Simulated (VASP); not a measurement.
# BaZrO3 (Pm-3m) in VASP: further runs

BaZrO3 is run at these levels: LDA; tasks: single point.

Program: VASP 6.6.1. These are calculated values, not measurements. Logs are shortened: lines on timing, memory, paths and dates and some standing lists are left out, and cuts for length are marked.

## Step 1: The cell of the first run

The structure is cubic, space group Pm-3m (No. 221). Conventional cell: a = 4.147 Å, b = 4.147 Å, c = 4.147 Å, α = 90.00°, β = 90.00°, γ = 90.00°. Ba (site symmetry m-3m) has 12 O at 2.93 Å and 8 Zr at 3.59 Å within 3.9 Å. Within 2.7 Å of Zr (site symmetry m-3m) lie 6 O at 2.07 Å. Within 2.7 Å of O (site symmetry 4/mmm) lie 2 Zr at 2.07 Å.

## Step 2: Single point, LDA

INCAR

```
PREC = Accurate
ENCUT = 1340
EDIFF = 1E-6
ISMEAR = 0
SIGMA = 0.01
LREAL = False
LASPH = True
NELM = 120
ALGO = Normal
ISIF = 2
LWAVE = False
LCHARG = False
GGA = CA
NBANDS = 28
GGA_COMPAT = False
```

KPOINTS

```
regular mesh
0
Gamma
  6 6 6
```

POSCAR

```
BaZrO3
1.0
    4.1473626851      0.0000000000      0.0000000000
    0.0000000000      4.1473626851      0.0000000000
    0.0000000000      0.0000000000      4.1473626851
Ba Zr O
1 1 3
Direct
    0.0000000000      0.0000000000      0.0000000000
    0.5000000000      0.5000000000      0.5000000000
    0.0000000000      0.5000000000      0.5000000000
    0.5000000000      0.0000000000      0.5000000000
    0.5000000000      0.5000000000      0.0000000000
```

Potentials or basis: VASP PAW LDA potentials, release 64 (Ba_sv, Zr_sv, O_h).

Launch:

```
> cat potpaw_LDA.64/Ba_sv/POTCAR potpaw_LDA.64/Zr_sv/POTCAR potpaw_LDA.64/O_h/POTCAR > POTCAR
> mpirun -np 1 vasp_std > vasp.out
```

OUTCAR:

```text
PREC = Accurate
   ENCUT = 1340
   EDIFF = 1E-6
   ISMEAR = 0
   LREAL = False
   LASPH = True
   NELM = 120
   ISIF = 2
   GGA = CA

 ion  position               nearest neighbor table
   1  0.000  0.000  0.000-   3 2.93   4 2.93   5 2.93   3 2.93   4 2.93   3 2.93   5 2.93   3 2.93
                             4 2.93   5 2.93   4 2.93   5 2.93   2 3.59   2 3.59   2 3.59   2 3.59
   2  0.500  0.500  0.500-   3 2.07   4 2.07   5 2.07   5 2.07   4 2.07   3 2.07   1 3.59   1 3.59
                             1 3.59   1 3.59   1 3.59   1 3.59   1 3.59   1 3.59
   3  0.000  0.500  0.500-   2 2.07   2 2.07   1 2.93   1 2.93   1 2.93   1 2.93
   4  0.500  0.000  0.500-   2 2.07   2 2.07   1 2.93   1 2.93   1 2.93   1 2.93
   5  0.500  0.500  0.000-   2 2.07   2 2.07   1 2.93   1 2.93   1 2.93   1 2.93

  LATTYP: Found a simple cubic cell.
 ALAT       =     4.1473626851

  Lattice vectors:

 A1 = (   4.1473626851,   0.0000000000,   0.0000000000)
 A2 = (   0.0000000000,   4.1473626851,   0.0000000000)
 A3 = (   0.0000000000,   0.0000000000,   4.1473626851)

Analysis of symmetry for initial positions (statically):
=====================================================================
 Subroutine PRICEL returns:
 Original cell was already a primitive cell.

 Routine SETGRP: Setting up the symmetry group for a
 simple cubic supercell.

 Subroutine GETGRP returns: Found 48 space group operations
 (whereof 48 operations were pure point group operations)
 out of a pool of 48 trial point group operations.

The static configuration has the point symmetry O_h .

Analysis of symmetry for dynamics (positions and initial velocities):
=====================================================================
 Subroutine PRICEL returns:
 Original cell was already a primitive cell.

 Routine SETGRP: Setting up the symmetry group for a
 simple cubic supercell.

 Subroutine GETGRP returns: Found 48 space group operations
 (whereof 48 operations were pure point group operations)
 out of a pool of 48 trial point group operations.

The dynamic configuration has the point symmetry O_h .

 Subroutine INISYM returns: Found 48 space group operations
 (whereof 48 operations are pure point group operations),
 and found     1 'primitive' translations

----------------------------------------------------------------------------------------

                                     Primitive cell

  volume of cell :      71.3372

  direct lattice vectors                    reciprocal lattice vectors
     4.147362685  0.000000000  0.000000000     0.241117085  0.000000000  0.000000000
     0.000000000  4.147362685  0.000000000     0.000000000  0.241117085  0.000000000
     0.000000000  0.000000000  4.147362685     0.000000000  0.000000000  0.241117085

  length of vectors
     4.147362685  4.147362685  4.147362685     0.241117085  0.241117085  0.241117085

  position of ions in fractional coordinates (direct lattice)
     0.000000000  0.000000000  0.000000000
     0.500000000  0.500000000  0.500000000
     0.000000000  0.500000000  0.500000000
     0.500000000  0.000000000  0.500000000
     0.500000000  0.500000000  0.000000000

  ion indices of the primitive-cell ions
   primitive index   ion index
                 1           1
                 2           2
                 3           3
                 4           4
                 5           5

----------------------------------------------------------------------------------------

 KPOINTS: regular mesh

Automatic generation of k-mesh.
 Grid dimensions read from file:
 generate k-points for:    6    6    6

 Generating k-lattice:

  Cartesian coordinates                     Fractional coordinates (reciprocal lattice)
     0.040186181  0.000000000  0.000000000     0.166666667  0.000000000  0.000000000
     0.000000000  0.040186181  0.000000000     0.000000000  0.166666667  0.000000000
     0.000000000  0.000000000  0.040186181     0.000000000  0.000000000  0.166666667

  Length of vectors
     0.040186181  0.040186181  0.040186181

  Shift w.r.t. Gamma in fractional coordinates (k-lattice)
     0.000000000  0.000000000  0.000000000

 Subroutine IBZKPT returns following result:
 ===========================================

 Found     20 irreducible k-points:

 Following reciprocal coordinates:
            Coordinates               Weight
  0.000000  0.000000  0.000000      1.000000
  0.166667  0.000000  0.000000      6.000000
  0.333333  0.000000  0.000000      6.000000
  0.500000  0.000000  0.000000      3.000000
  0.166667  0.166667  0.000000     12.000000
  0.333333  0.166667  0.000000     24.000000
[... 12 lines left out ...]
  0.500000  0.500000  0.333333      6.000000
  0.500000  0.500000  0.500000      1.000000
   k-points           NKPTS =     20   k-points in BZ     NKDIM =     20   number of bands    NBANDS=     28
   number of dos      NEDOS =    301   number of ions     NIONS =      5
   total plane-waves  NPLWV = 125000
   dimension x,y,z NGX =    50 NGY =   50 NGZ =   50
   dimension x,y,z NGXF=   100 NGYF=  100 NGZF=  100
   ions per type =               1   1   3
   NGX,Y,Z   is equivalent  to a cutoff of  20.04, 20.04, 20.04 a.u.
   NGXF,Y,Z  is equivalent  to a cutoff of  40.08, 40.08, 40.08 a.u.
 SYSTEM =  unknown system
   PREC   = accura    normal or accurate (medium, high low for compatibility)
   ISTART =      0    job   : 0-new  1-cont  2-samecut
   ICHARG =      2    charge: 1-file 2-atom 10-const
   ISPIN  =      1    spin polarized calculation?
   LNONCOLLINEAR =      F non collinear calculations
   LSORBIT =      F    spin-orbit coupling
   LASPH  =      T    aspherical Exc in radial PAW
   ENCUT  = 1340.0 eV  98.49 Ry    9.92 a.u.  12.38 12.38 12.38*2*pi/ulx,y,z
   NELM   =    120;   NELMIN=  2; NELMDL= -5     # of ELM steps
   EDIFF  = 0.1E-05   stopping-criterion for ELM
   LREAL  =      F    real-space projection
   EDIFFG = 0.1E-04   stopping-criterion for IOM
   NSW    =      0    number of steps for IOM
   IBRION =     -1    ionic relax: 0-MD 1-quasi-New 2-CG
   NFREE  =      0    steps in history (QN), initial steepest desc. (CG)
   ISIF   =      2    stress and relaxation
   ISYM   =      2    0-nonsym 1-usesym 2-fastsym
   POTIM  = 0.5000    time-step for ionic-motion
   TEBEG  =    0.0;   TEEND  =   0.0 temperature during run
   PSTRESS=    0.0 pullay stress
   NELECT =      40.0000    total number of electrons
   NUPDOWN=      -1.0000    fix difference up-down
   EMIN   =  10.00;   EMAX   =-10.00  energy-range for DOS
   EFERMI =   0.00;   METHOD = LEGACY
   ISMEAR =     0;   SIGMA  =   0.01  broadening in eV -4-tet -1-fermi 0-gaus
   EFERMI_NEDOS =   21; number of points for ismear=-14 and -15
   IALGO  =     38    algorithm
   IMIX   =      4    mixing-type and parameters
     AMIX     =   0.40;   BMIX     =  1.00
     AMIX_MAG =   1.60;   BMIX_MAG =  1.00
  volume/ion in A,a.u.               =      14.27        96.28
  Fermi-wavevector in a.u.,A,eV,Ry     =   1.349966  2.551066 24.795367  1.822408
  Thomas-Fermi vector in A             =   2.477509
   LORBIT       =      0    0 simple, 1 ext, 2 COOP (PROOUT), +10 PAW based schemes
   GGA     = CA    functional components
   LHFCALC =     F    Hartree Fock is set to
   AEXX    =    0.0000 exact exchange contribution
   IVDW    =     0    specifies the selected vdW correction
   LEPSILON=     F    determine dielectric tensor
   LRPA    =     F    only Hartree local field effects (RPA)
 non-spin polarized calculation
 Gauss-broadening in eV      SIGMA  =   0.01
  energy-cutoff  :     1340.00
  volume of cell :       71.34
 maximum number of plane-waves:      8025
 NGX is ok and might be reduce to    50
   NGX = 25   NGY = 25   NGZ = 25

 number of electron      39.9999996 magnetization

 Free energy of the ion-electron system (eV)
  ---------------------------------------------------
  ext. energy  EPLUGINS =         0.00000000
  ---------------------------------------------------
  free energy    TOTEN  =       -45.76451669 eV

  energy without entropy =      -45.76451669  energy(sigma->0) =      -45.76451669

 E-fermi :   4.1085     XC(G=0): -11.3986

 val. band max:        4.0263102854   @ k =   0.5000   0.5000   0.5000
 cond. band min:       7.1647054654   @ k =   0.0000   0.0000   0.0000
 fundamental gap:      3.1383951800
 Fermi energy:         4.1085089387

 k-point     1 :       0.0000    0.0000    0.0000
  band No.  band energies     occupation
      1     -42.4370      2.00000
      2     -21.0128      2.00000
      3     -20.8216      2.00000
      4     -20.8216      2.00000
      5     -20.8216      2.00000
      6     -12.0781      2.00000
[... 20 lines left out ...]
     27      11.8680      0.00000
     28      11.8680      0.00000

 k-point     2 :       0.1667    0.0000    0.0000
  band No.  band energies     occupation
      1     -42.4359      2.00000
      2     -21.0930      2.00000
      3     -20.8195      2.00000
      4     -20.8195      2.00000
      5     -20.7964      2.00000
      6     -12.0995      2.00000
[... 20 lines left out ...]
     27      11.8703      0.00000
     28      12.3947      0.00000

 k-point     3 :       0.3333    0.0000    0.0000
  band No.  band energies     occupation
      1     -42.4339      2.00000
      2     -21.2363      2.00000
      3     -20.8151      2.00000
      4     -20.8151      2.00000
      5     -20.7562      2.00000
      6     -12.2383      2.00000
[... 20 lines left out ...]
     27      11.8698      0.00000
     28      12.0794      0.00000

 k-point     4 :       0.5000    0.0000    0.0000
  band No.  band energies     occupation
      1     -42.4329      2.00000
      2     -21.3032      2.00000
      3     -20.8129      2.00000
      4     -20.8129      2.00000
      5     -20.7376      2.00000
      6     -12.3132      2.00000
[... 454 lines left out ...]
     27      12.4401      0.00000
     28      13.1771      0.00000

 k-point    19 :       0.5000    0.5000    0.3333
  band No.  band energies     occupation
      1     -42.4258      2.00000
      2     -21.0931      2.00000
      3     -21.0931      2.00000
      4     -21.0221      2.00000
      5     -20.8656      2.00000
      6     -11.0469      2.00000
[... 20 lines left out ...]
     27      12.7203      0.00000
     28      13.5482      0.00000

 k-point    20 :       0.5000    0.5000    0.5000
  band No.  band energies     occupation
      1     -42.4248      2.00000
      2     -21.0900      2.00000
      3     -21.0900      2.00000
      4     -21.0900      2.00000
      5     -20.8545      2.00000
      6     -10.7187      2.00000
[... 20 lines left out ...]
     27      13.4152      0.00000
     28      13.4152      0.00000

------------------------ aborting loop because EDIFF is reached ----------------------------------------

  FORCE on cell =-STRESS in cart. coord.  units (eV):
  Direction    XX          YY          ZZ          XY          YZ          ZX
  --------------------------------------------------------------------------------------
  -------------------------------------------------------------------------------------
  Total        0.5997048      0.5997048      0.5997048      0.0000000      0.0000000     -0.0000000
  in kB       13.4688969     13.4688969     13.4688969      0.0000000      0.0000000     -0.0000000
  external PRESSURE =      13.4688969 kB  Pullay stress =       0.0000000 kB

 VOLUME and BASIS-vectors are now :
 -----------------------------------------------------------------------------
  energy-cutoff  :     1340.00
  volume of cell :       71.34
      direct lattice vectors                 reciprocal lattice vectors
     4.147362685  0.000000000  0.000000000     0.241117085  0.000000000  0.000000000
     0.000000000  4.147362685  0.000000000     0.000000000  0.241117085  0.000000000
     0.000000000  0.000000000  4.147362685     0.000000000  0.000000000  0.241117085

 POSITION                                       TOTAL-FORCE (eV/Angst)
 -----------------------------------------------------------------------------------
      0.00000      0.00000      0.00000         0.000000      0.000000      0.000000
      2.07368      2.07368      2.07368         0.000000      0.000000      0.000000
      0.00000      2.07368      2.07368         0.000000      0.000000      0.000000
      2.07368      0.00000      2.07368         0.000000      0.000000      0.000000
      2.07368      2.07368      0.00000         0.000000      0.000000      0.000000
 -----------------------------------------------------------------------------------
    total drift:                                0.000000     -0.000000      0.000000

  FREE ENERGIE OF THE ION-ELECTRON SYSTEM (eV)
  ---------------------------------------------------
  free  energy   TOTEN  =       -45.7645166930 eV

  energy  without entropy=      -45.7645166930  energy(sigma->0) =      -45.76451669
```

Wall time 4.1 min (1 thread of AMD EPYC, shared host); peak memory 0.37 GiB.

Results:

| Quantity | Value |
| --- | --- |
| Free energy | -45.7645 eV |
| Pressure | 1.3 GPa |
| Band gap on the k mesh | 3.14 eV (least direct gap 3.31 eV) |

Caveat: spin-orbit coupling is left out, which moves the levels of the heavy elements. A k mesh can miss the band edges.

## Step 3: Single point, LDA

INCAR

```
ALGO     = Normal         # electronic algorithm
EDIFF    = 1E-6           # SCF threshold, eV
ENCUT    = 1340           # plane-wave cutoff, eV
GGA_COMPAT= F            
ISIF     = 2              # what is computed and relaxed
ISMEAR   = -1             # smearing method
LASPH    = T              # aspherical terms in the spheres
LCHARG   = T              # write CHGCAR
LELF     = T              # ELF
LREAL    = F              # projectors in reciprocal space
LVHAR    = T            
LWAVE    = F              # write WAVECAR
NBANDS   = 28             # bands
NELM     = 120            # most SCF steps
PREC     = Accurate       # precision mode
SIGMA    = 0.1            # smearing width, eV
```

KPOINTS

```
k-points
0
Gamma
  8 8 8
```

POSCAR is that of step 2.

Potentials or basis: VASP PAW LDA potentials, release 64 (Ba_sv, Zr_sv, O_h).

Launch:

```
> cat potpaw_LDA.64/Ba_sv/POTCAR potpaw_LDA.64/Zr_sv/POTCAR potpaw_LDA.64/O_h/POTCAR > POTCAR
> mpirun -np 1 vasp_std > vasp.out
```

Run time: 4.9 min. Hardware: 1 thread of Intel Xeon Platinum 8488C (Sapphire Rapids), shared host; peak memory 0.5 GiB.

The run converged. Its results:

```
Free energy            : -45.7649 eV
Pressure               : 1.3 GPa
Band gap on the k mesh : 3.14 eV (least direct gap 3.31 eV)
```

Levels at points of the mesh, in eV from the valence-band top:
```
           k point  band 17  band 18  band 19  band 20  band 21  band 22  band 23  band 24
(0.00, 0.00, 0.00)    -1.05    -0.18    -0.18    -0.18     3.14     3.14     3.14     4.56
(0.50, 0.00, 0.00)    -1.81    -1.81    -0.39    -0.39     3.62     5.87     5.87     6.46
(0.50, 0.50, 0.00)    -0.93    -0.93    -0.70    -0.08     5.83     5.83     6.58     6.67
(0.50, 0.50, 0.50)    -2.57     0.00     0.00     0.00     6.04     6.04     6.04     7.25
```

Caveat: spin-orbit coupling is left out, which moves the levels of the heavy elements. A k mesh can miss the band edges.
